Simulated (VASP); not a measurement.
# H6C2O in VASP: a series of runs

H6C2O is run at these levels: r2SCAN+D3(BJ); tasks: single point, relaxation of the atoms.

Everything below comes from runs of VASP 6.6.1. Logs are shortened: lines on timing, memory, paths and dates and some standing lists are left out, and cuts for length are marked.

**1. The cell of the first run**

The cell holds a disordered packing, 36 atoms: a = 7.529 Å, b = 7.529 Å, c = 7.529 Å, α = 90.00°, β = 90.00°, γ = 90.00°.

**2. Single point, r2SCAN+D3(BJ)**

Input file POSCAR:

```
H6C2O
1.0
    7.5290720000      0.0000000000      0.0000000000
    0.0000000000      7.5290720000      0.0000000000
    0.0000000000      0.0000000000      7.5290720000
C O H
8 4 24
Direct
    0.4447692890      0.3104632284      0.0285692579
    0.3150454664      0.4761011716      0.0296583696
    0.9776105209      0.5419392988      0.5723148882
    1.1134572760      0.6401851384      0.4678398613
    0.1182217410      0.8360392888      0.8769739484
    0.0815372731      1.0242430940      0.8348704860
    0.6156004352      0.1137191941      0.4875235620
    0.5531757433      0.3050176702      0.5297731248
    0.1418103054      0.4113388742      0.1021108578
    1.0434486481      0.6872427306      0.2774578328
    0.0434316474      1.0508732019      0.6515676832
    0.3691158751      0.3053098709      0.4864610141
    0.0510288652      0.5040993100      0.0638856953
    0.3499900120      0.5841755797      0.1326458294
    0.3191628397      0.5374101881     -0.0949386591
    0.5461097995      0.3177416818      0.1205859102
    0.3561793538      0.2069577765      0.0472701018
    0.5224681076      0.2662479519     -0.0837022146
    1.0979706397      0.8088911887      0.2606031660
    1.1576459888      0.7695503510      0.5199445562
    1.2443366194      0.5772291725      0.4307702198
    0.9753393247      0.5896742653      0.6996612597
    0.8386823768      0.5597104132      0.5309950549
    1.0025007066      0.3845361022      0.5764455434
   -0.0451317241      0.9663607945      0.6068609784
   -0.0129630850      1.0883944263      0.9427058209
    0.1799292131      1.1257961140      0.8695892402
    0.1640042757      0.8005236236      1.0048383121
   -0.0083808469      0.7877332027      0.8704127149
    0.1916438042      0.7467454156      0.7750490366
    0.2990939654      0.2620907331      0.5929548821
    0.5645184426      0.3618241398      0.6692856703
    0.5838966608      0.3778022046      0.4092669057
    0.6603868312      0.1114612797      0.3621429042
    0.7120532252      0.0388494093      0.5864202122
    0.5136489597      0.0098285685      0.4674015602
```

Input file INCAR.step1:

```
PREC = Accurate ; ENCUT = 520
ISMEAR = -1 ; SIGMA = 0.05
LREAL = Auto ; LASPH = T
NELM = 60 ; NBANDS = 64
GGA = PE ; ALGO = Normal
EDIFF = 1E-4 ; LWAVE = T
LCHARG = F
```

Input file INCAR.step2:

```
PREC = Accurate ; ENCUT = 520
EDIFF = 1E-6 ; ISMEAR = -1
SIGMA = 0.05 ; LREAL = Auto
LASPH = T ; NELM = 60
ALGO = Normal ; ISIF = 2
LWAVE = F ; LCHARG = F
METAGGA = R2SCAN ; LMIXTAU = T
IVDW = 12 ; VDW_S6 = 1.0
VDW_S8 = 0.78981345 ; VDW_A1 = 0.49484001
VDW_A2 = 5.73083694 ; NBANDS = 64
ISTART = 1
```

Input file KPOINTS:

```
regular mesh
0
Gamma
  1 1 1
```

Potentials or basis: VASP PAW PBE potentials, release 64 (C, O, H).

Command:

```
> cat potpaw_PBE.64/C/POTCAR potpaw_PBE.64/O/POTCAR potpaw_PBE.64/H/POTCAR > POTCAR
> cp INCAR.step1 INCAR
> mpirun -np 1 vasp_gam > vasp.out
> cp INCAR.step2 INCAR
> mpirun -np 1 vasp_gam > vasp.out
```

OUTCAR:

```text
PREC = Accurate
   ENCUT = 520
   EDIFF = 1E-6
   ISMEAR = -1
   LREAL = Auto
   LASPH = T
   NELM = 60
   ISIF = 2
   METAGGA = R2SCAN
   IVDW = 12
   ISTART = 1
 IVDW          = 12

 ion  position               nearest neighbor table
   1  0.445  0.310  0.029-  16 1.03  17 1.04  18 1.08   2 1.58
   2  0.315  0.476  0.030-  15 1.05  14 1.15   9 1.50   1 1.58
   3  0.978  0.542  0.572-  22 1.02  23 1.10  24 1.20   4 1.49
   4  0.113  0.640  0.468-  20 1.10  21 1.13   3 1.49  10 1.57
   5  0.118  0.836  0.877-  29 1.02  28 1.06  30 1.16   6 1.48
   6  0.082  0.024  0.835-  27 1.10  26 1.18  11 1.42   5 1.48
   7  0.616  0.114  0.488-  34 1.00  36 1.11  35 1.18   8 1.55
   8  0.553  0.305  0.530-  33 1.08  32 1.14  12 1.42   7 1.55
   9  0.142  0.411  0.102-  13 1.02   2 1.50
  10  0.043  0.687  0.277-  19 1.01   4 1.57
  11  0.043  0.051  0.652-  25 0.98   6 1.42
  12  0.369  0.305  0.486-  31 1.01   8 1.42
  13  0.051  0.504  0.064-   9 1.02
  14  0.350  0.584  0.133-   2 1.15
  15  0.319  0.537  0.905-   2 1.05
  16  0.546  0.318  0.121-   1 1.03
  17  0.356  0.207  0.047-   1 1.04
  18  0.522  0.266  0.916-   1 1.08
[... 16 lines left out ...]
  35  0.712  0.039  0.586-   7 1.18
  36  0.514  0.010  0.467-   7 1.11

  LATTYP: Found a simple cubic cell.
 ALAT       =     7.5290720000

  Lattice vectors:

 A1 = (   7.5290720000,   0.0000000000,   0.0000000000)
 A2 = (   0.0000000000,   7.5290720000,   0.0000000000)
 A3 = (   0.0000000000,   0.0000000000,   7.5290720000)

Analysis of symmetry for initial positions (statically):
=====================================================================
 Subroutine PRICEL returns:
 Original cell was already a primitive cell.

 Routine SETGRP: Setting up the symmetry group for a
 simple cubic supercell.

 Subroutine GETGRP returns: Found  1 space group operations
 (whereof  1 operations were pure point group operations)
 out of a pool of 48 trial point group operations.

The static configuration has the point symmetry C_1 .

Analysis of symmetry for dynamics (positions and initial velocities):
=====================================================================
 Subroutine PRICEL returns:
 Original cell was already a primitive cell.

 Routine SETGRP: Setting up the symmetry group for a
 simple cubic supercell.

 Subroutine GETGRP returns: Found  1 space group operations
 (whereof  1 operations were pure point group operations)
 out of a pool of 48 trial point group operations.

The dynamic configuration has the point symmetry C_1 .

 Subroutine INISYM returns: Found  1 space group operations
 (whereof  1 operations are pure point group operations),
 and found     1 'primitive' translations

----------------------------------------------------------------------------------------

                                     Primitive cell

  volume of cell :     426.7999

  direct lattice vectors                    reciprocal lattice vectors
     7.529072000  0.000000000  0.000000000     0.132818493  0.000000000  0.000000000
     0.000000000  7.529072000  0.000000000     0.000000000  0.132818493  0.000000000
     0.000000000  0.000000000  7.529072000     0.000000000  0.000000000  0.132818493

  length of vectors
     7.529072000  7.529072000  7.529072000     0.132818493  0.132818493  0.132818493

  position of ions in fractional coordinates (direct lattice)
     0.444769289  0.310463228  0.028569258
     0.315045466  0.476101172  0.029658370
     0.977610521  0.541939299  0.572314888
     0.113457276  0.640185138  0.467839861
     0.118221741  0.836039289  0.876973948
     0.081537273  0.024243094  0.834870486
[... 28 lines left out ...]
     0.712053225  0.038849409  0.586420212
     0.513648960  0.009828568  0.467401560

  ion indices of the primitive-cell ions
   primitive index   ion index
                 1           1
                 2           2
                 3           3
                 4           4
                 5           5
                 6           6
[... 28 lines left out ...]
                35          35
[... 47 lines left out ...]
   TEBEG  =    0.0;   TEEND  =   0.0 temperature during run
   PSTRESS=    0.0 pullay stress
   NELECT =      80.0000    total number of electrons
   NUPDOWN=      -1.0000    fix difference up-down
   EMIN   =  10.00;   EMAX   =-10.00  energy-range for DOS
   EFERMI =   0.00;   METHOD = LEGACY
   ISMEAR =    -1;   SIGMA  =   0.05  broadening in eV -4-tet -1-fermi 0-gaus
   EFERMI_NEDOS =   21; number of points for ismear=-14 and -15
   IALGO  =     38    algorithm
   IMIX   =      4    mixing-type and parameters
     AMIX     =   0.40;   BMIX     =  1.00
     AMIX_MAG =   1.60;   BMIX_MAG =  1.00
  volume/ion in A,a.u.               =      11.86        80.01
  Fermi-wavevector in a.u.,A,eV,Ry     =   0.936907  1.770498 11.943135  0.877796
  Thomas-Fermi vector in A             =   2.063965
   LORBIT       =      0    0 simple, 1 ext, 2 COOP (PROOUT), +10 PAW based schemes
   METAGGA = R2SCAN    functional components
   LHFCALC =     F    Hartree Fock is set to
   AEXX    =    0.0000 exact exchange contribution
   IVDW    =    12    specifies the selected vdW correction
   LEPSILON=     F    determine dielectric tensor
   LRPA    =     F    only Hartree local field effects (RPA)
 non-spin polarized calculation
  energy-cutoff  :      520.00
  volume of cell :      426.80
 maximum number of plane-waves:      5730
 NGX is ok and might be reduce to    54

 number of electron      79.9999999 magnetization

 Free energy of the ion-electron system (eV)
  ---------------------------------------------------
  ext. energy  EPLUGINS =         0.00000000
  ---------------------------------------------------
  free energy    TOTEN  =      -194.55798920 eV

  energy without entropy =     -194.55798920  energy(sigma->0) =     -194.55798920

 E-fermi :  -1.8625     XC(G=0):  -6.1539

 val. band max:       -3.0712665355   @ k =   0.0000   0.0000   0.0000
 cond. band min:       1.6656192998   @ k =   0.0000   0.0000   0.0000
 fundamental gap:      4.7368858353
 Fermi energy:        -1.8624762903

 k-point     1 :       0.0000    0.0000    0.0000
  band No.  band energies     occupation
      1     -24.3162      2.00000
      2     -23.7514      2.00000
      3     -23.0815      2.00000
      4     -22.7420      2.00000
      5     -17.2471      2.00000
      6     -16.7626      2.00000
[... 44 lines left out ...]
     51       5.0580      0.00000
     52       5.3262      0.00000
 [bands above 52 left out]

------------------------ aborting loop because EDIFF is reached ----------------------------------------

 Edisp (eV)   -0.58661

 E8    (eV) :    -0.0920

  FORCE on cell =-STRESS in cart. coord.  units (eV):
  Direction    XX          YY          ZZ          XY          YZ          ZX
  --------------------------------------------------------------------------------------
  -------------------------------------------------------------------------------------
  Total       1.86606    -7.00757     0.09320     4.52547    -3.26118     1.97510
  in kB       7.00504   -26.30594     0.34988    16.98830   -12.24225     7.41438
  external pressure =       -6.32 kB  Pullay stress =        0.00 kB

 VOLUME and BASIS-vectors are now :
 -----------------------------------------------------------------------------
  energy-cutoff  :      520.00
  volume of cell :      426.80
      direct lattice vectors                 reciprocal lattice vectors
     7.529072000  0.000000000  0.000000000     0.132818493  0.000000000  0.000000000
     0.000000000  7.529072000  0.000000000     0.000000000  0.132818493  0.000000000
     0.000000000  0.000000000  7.529072000     0.000000000  0.000000000  0.132818493

 POSITION                                       TOTAL-FORCE (eV/Angst)
 -----------------------------------------------------------------------------------
      3.34870      2.33750      0.21510        -1.003527      1.767882     -0.945686
      2.37200      3.58460      0.22330         0.656407     -0.870044      3.444643
      7.36050      4.08030      4.30900         0.015054     -3.610945     -1.721441
      0.85423      4.82000      3.52240         1.324658      1.022263     -3.241611
      0.89010      6.29460      6.60280         1.785053     -0.979170     -1.767844
      0.61390      0.18253      6.28580         0.203653      2.668090      1.608324
[... 28 lines left out ...]
      5.36110      0.29250      4.41520        -1.050840      1.580702     -1.438399
      3.86730      0.07400      3.51910        -0.689840      0.811985      0.833087
 -----------------------------------------------------------------------------------
    total drift:                               -0.010168      0.000830     -0.013328

  FREE ENERGIE OF THE ION-ELECTRON SYSTEM (eV)
  ---------------------------------------------------
  free  energy   TOTEN  =      -195.1445955607 eV

  energy  without entropy=     -195.1445955606  energy(sigma->0) =     -195.14459556
```

Wall time 2.4 min (1 thread of Intel Xeon 6975P-C (Granite Rapids), shared host); peak memory 0.46 GiB.

What came out:

- Free energy: -195.1446 eV
- Pressure: -0.6 GPa
- Largest force: 4.944 eV/Å
- Band gap on the k mesh: 4.74 eV
- Dispersion energy per atom: -0.016 eV

Forces on the atoms (eV/Å):
```
C   -1.004  1.768 -0.946
C    0.656 -0.870  3.445
C    0.015 -3.611 -1.721
C    1.325  1.022 -3.242
C    1.785 -0.979 -1.768
C    0.204  2.668  1.608
C    0.307 -2.004  4.509
C   -1.583 -1.329 -0.431
O   -0.055  1.220 -2.766
O    0.922  2.282  1.676
O   -0.555 -0.082  0.044
O   -2.699 -0.411  2.209
H    1.500 -1.410  1.047
H    0.364 -1.159 -1.143
H   -0.853  0.589 -1.641
H    1.047  0.074  2.191
H   -0.934 -1.844  1.034
H   -0.313  0.801 -1.223
H   -1.054 -1.751  0.142
H   -0.701 -0.191  0.285
H   -1.274 -0.453  0.885
H    0.228  0.466  2.581
H    0.422  0.113 -0.606
H   -0.395  2.580 -0.102
H    0.427  0.446  0.465
H   -0.111 -1.314 -1.741
H    0.919 -0.526 -0.726
H    0.601  0.234  1.049
H   -2.743 -1.722  0.096
H   -0.365  1.822  1.148
H    0.804  0.377 -1.718
H    0.887 -0.400 -1.536
H    1.686  1.051  0.815
H    2.278  0.149 -3.316
H   -1.051  1.581 -1.438
H   -0.690  0.812  0.833
```

Levels at points of the mesh, in eV from the valence-band top:
```tsv
k point	band 36	band 37	band 38	band 39	band 40	band 41	band 42	band 43	band 44	band 45
(0.00, 0.00, 0.00)	-1.94	-0.91	-0.71	-0.32	0.00	4.74	5.81	6.18	6.22	6.35
```

Caveat: the k points lie up to 0.83 Å⁻¹ apart; the atoms stand as in a frame of molecular dynamics; the PAW data sets were made with another functional, which shifts forces and pressure a little.

**3. Relaxation of the atoms, r2SCAN+D3(BJ)**

Input file POSCAR:

```
H6C2O
1.0
    7.5290720000      0.0000000000      0.0000000000
    0.0000000000      7.5290720000      0.0000000000
    0.0000000000      0.0000000000      7.5290720000
C O H
8 4 24
Direct
    0.4786610000      0.2813729000      0.0527318000
    0.3257941000      0.4106821000      0.0681164000
    0.8893985000      0.5318089000      0.5595740000
    0.9880263000      0.6723808000      0.4554687000
    0.2217431000      0.8854175000      0.8446248000
    0.1598833000      1.0674920000      0.7867623000
    0.6761437000      0.1417156000      0.4726540000
    0.5585750000      0.2951878000      0.5269651000
    0.1659072000      0.3099699000      0.0537098000
    0.8600705000      0.8006504000      0.3998939000
    0.0748043000      1.0466747000      0.6187072000
    0.3831679000      0.2264747000      0.5475854000
    0.0668780000      0.3920774000      0.0634615000
    0.3319553000      0.4808243000      0.1960212000
    0.3339859000      0.5110235000     -0.0376287000
    0.6057931000      0.3508219000      0.0628129000
    0.4708918000      0.1825163000      0.1585315000
    0.4729200000      0.2126798000     -0.0748412000
    0.9223363000      0.8915828000      0.3328283000
    1.0907800000      0.7339367000      0.5389556000
    1.0548855000      0.6121441000      0.3404952000
    0.9807282000      0.4289718000      0.6061655000
    0.8240320000      0.5917308000      0.6743049000
    0.7881801000      0.4700826000      0.4760798000
    0.0345872000      1.1631381000      0.5804663000
    0.0676696000      1.1229698000      0.8854353000
    0.2736775000      1.1584215000      0.7767508000
    0.2884746000      0.8924521000      0.9734067000
    0.1083991000      0.7956395000      0.8555623000
    0.3141627000      0.8310491000      0.7470067000
    0.3066363000      0.3242827000      0.5825143000
    0.6067240000      0.3536894000      0.6517721000
    0.5620510000      0.3996950000      0.4250648000
    0.8132539000      0.1860239000      0.4546277000
    0.6733706000      0.0385840000      0.5745498000
    0.6287506000      0.0845351000      0.3481114000
```

Input file INCAR.step1:

```
SYSTEM = H6C2O
PREC = Accurate ; ENCUT = 520
ISMEAR = -1 ; SIGMA = 0.05
LREAL = Auto ; LASPH = .True.
NELM = 60 ; GGA = PE
ALGO = Normal ; EDIFF = 1E-4
LWAVE = .True. ; LCHARG = .False.
```

Input file INCAR.step2:

```
SYSTEM = H6C2O
PREC = Accurate ; ENCUT = 520
EDIFF = 1E-6 ; ISMEAR = -1
SIGMA = 0.05 ; LREAL = Auto
LASPH = .True. ; NELM = 60
ALGO = Normal ; ISIF = 2
LWAVE = .False. ; LCHARG = .False.
METAGGA = R2SCAN ; LMIXTAU = .True.
IVDW = 12 ; VDW_S6 = 1.0
VDW_S8 = 0.78981345 ; VDW_A1 = 0.49484001
VDW_A2 = 5.73083694 ; IBRION = 2
NSW = 35 ; EDIFFG = -0.3
ISTART = 1
```

Input file KPOINTS:

```
Automatic mesh
0
Gamma
  1 1 1
  0 0 0
```

Potentials or basis: VASP PAW PBE potentials, release 64 (C, O, H).

Command:

```
> cat potpaw_PBE.64/C/POTCAR potpaw_PBE.64/O/POTCAR potpaw_PBE.64/H/POTCAR > POTCAR
> cp INCAR.step1 INCAR
> mpirun -np 1 vasp_gam > vasp.out
> cp INCAR.step2 INCAR
> mpirun -np 1 vasp_gam > vasp.out
```

It took 36 min on 1 thread of Intel Xeon 6975P-C (Granite Rapids), shared host; peak memory 0.52 GiB.

Results (log left out):

| Property | Result |
| --- | --- |
| Free energy | -199.0647 eV |
| Energy gained by relaxing | 16.0 meV/atom |
| Ionic steps | 22 |
| Pressure after relaxing | 0.1 GPa |
| Largest force after relaxing | 0.267 eV/Å |
| Band gap on the k mesh | 5.11 eV |
| Dispersion energy per atom | -0.016 eV |

Forces on the atoms (eV/Å):
```
C   -0.080  0.114 -0.013
C   -0.039  0.040 -0.009
C    0.073  0.013  0.151
C    0.044 -0.151  0.038
C   -0.050  0.034  0.004
C    0.171 -0.130  0.083
C    0.029 -0.118 -0.021
C    0.116 -0.092 -0.001
O    0.073  0.105  0.023
O    0.146 -0.137 -0.176
O   -0.067 -0.081  0.110
O    0.004  0.055 -0.030
H   -0.059 -0.023  0.069
H   -0.112 -0.014 -0.044
H    0.174 -0.047  0.080
H    0.034 -0.118 -0.057
H   -0.053  0.106 -0.129
H    0.000 -0.006  0.085
H   -0.012  0.060  0.087
H    0.018 -0.112  0.044
H   -0.028  0.109 -0.097
H    0.103  0.081  0.023
H    0.074  0.038 -0.089
H    0.044  0.020  0.005
H    0.037  0.027 -0.036
H   -0.082 -0.008  0.036
H   -0.112 -0.058  0.005
H   -0.034 -0.050 -0.130
H   -0.046  0.124 -0.030
H    0.042  0.068  0.058
H   -0.060  0.072 -0.091
H    0.050  0.029 -0.129
H   -0.221 -0.015  0.053
H   -0.129 -0.005  0.011
H   -0.010 -0.012 -0.060
H   -0.038  0.084  0.176
```

Stress tensor (GPa, compression positive):
```
 0.53  0.45  0.22
 0.45  0.03  0.13
 0.22  0.13 -0.30
```

The path:
```tsv
step	energy change (eV)	largest force (eV/Å)	pressure (GPa)
1	0.0000	1.1207	0.68
2	0.0777	3.1910	2.15
3	-0.0489	0.8620	1.22
4	-0.1102	0.7093	1.62
5	-0.1103	0.6537	1.60
6	-0.1640	0.4608	1.58
7	-0.1682	0.7507	1.57
8	-0.2139	0.5272	1.26
9	-0.2558	0.7148	0.41
10	-0.2918	0.5293	0.17
11	-0.3112	0.7840	-0.18
12	-0.3598	0.4292	0.06
13	-0.3956	1.1904	0.50
14	-0.4310	0.6496	0.59
15	-0.4582	0.5934	0.76
16	-0.4757	0.4180	0.74
17	-0.4918	0.6261	0.70
18	-0.5137	0.4505	0.54
19	-0.5307	0.5444	0.21
20	-0.5518	0.3071	0.10
21	-0.5566	0.4965	0.01
22	-0.5761	0.2668	0.09
```

Final structure:
```yaml
crystal:
  lattice:
    - [7.52907, 0.00000, 0.00000]
    - [0.00000, 7.52907, 0.00000]
    - [0.00000, 0.00000, 7.52907]
  atoms:
    - { symbol: C, position: [0.47659, 0.28487, 0.05623] }
    - { symbol: C, position: [0.33185, 0.42240, 0.07965] }
    - { symbol: C, position: [0.90685, 0.53958, 0.56049] }
    - { symbol: C, position: [0.00414, 0.67237, 0.44548] }
    - { symbol: C, position: [0.21619, 0.87002, 0.84705] }
    - { symbol: C, position: [0.13668, 0.04617, 0.79003] }
    - { symbol: C, position: [0.67016, 0.14014, 0.46904] }
    - { symbol: C, position: [0.55483, 0.29794, 0.51521] }
    - { symbol: O, position: [0.16308, 0.33479, 0.09638] }
    - { symbol: O, position: [0.87351, 0.78233, 0.36175] }
    - { symbol: O, position: [0.06047, 0.02941, 0.61626] }
    - { symbol: O, position: [0.37393, 0.24184, 0.51302] }
    - { symbol: H, position: [0.07276, 0.42352, 0.07747] }
    - { symbol: H, position: [0.36043, 0.50134, 0.19940] }
    - { symbol: H, position: [0.32585, 0.51431, 0.96611] }
    - { symbol: H, position: [0.60502, 0.35101, 0.07105] }
    - { symbol: H, position: [0.46498, 0.18334, 0.15942] }
    - { symbol: H, position: [0.47093, 0.22147, 0.92588] }
    - { symbol: H, position: [0.91852, 0.90202, 0.36548] }
    - { symbol: H, position: [0.09482, 0.75620, 0.52080] }
    - { symbol: H, position: [0.08153, 0.59875, 0.34555] }
    - { symbol: H, position: [0.99508, 0.43683, 0.61408] }
    - { symbol: H, position: [0.83784, 0.60271, 0.67191] }
    - { symbol: H, position: [0.80830, 0.47375, 0.47854] }
    - { symbol: H, position: [0.03503, 0.14728, 0.57378] }
    - { symbol: H, position: [0.03667, 0.09024, 0.88555] }
    - { symbol: H, position: [0.24247, 0.14599, 0.78707] }
    - { symbol: H, position: [0.28124, 0.88733, 0.97615] }
    - { symbol: H, position: [0.11557, 0.76576, 0.86128] }
    - { symbol: H, position: [0.31439, 0.82471, 0.74994] }
    - { symbol: H, position: [0.30411, 0.33621, 0.56408] }
    - { symbol: H, position: [0.58910, 0.34877, 0.64795] }
    - { symbol: H, position: [0.57716, 0.40531, 0.41860] }
    - { symbol: H, position: [0.80601, 0.18378, 0.44150] }
    - { symbol: H, position: [0.67499, 0.04400, 0.57739] }
    - { symbol: H, position: [0.62221, 0.07220, 0.34969] }
```

Levels at points of the mesh, in eV from the valence-band top:
```csv
k point,band 38,band 39,band 40,band 41,band 42,band 43
"(0.00, 0.00, 0.00)",-0.35,-0.17,0.00,5.11,6.22,6.71
```

Caveat: the k points lie up to 0.83 Å⁻¹ apart; the PAW data sets were made with another functional, which shifts forces and pressure a little; the relaxation stopped at a loose force limit of 0.3 eV/Å, so its end isn't a converged minimum.
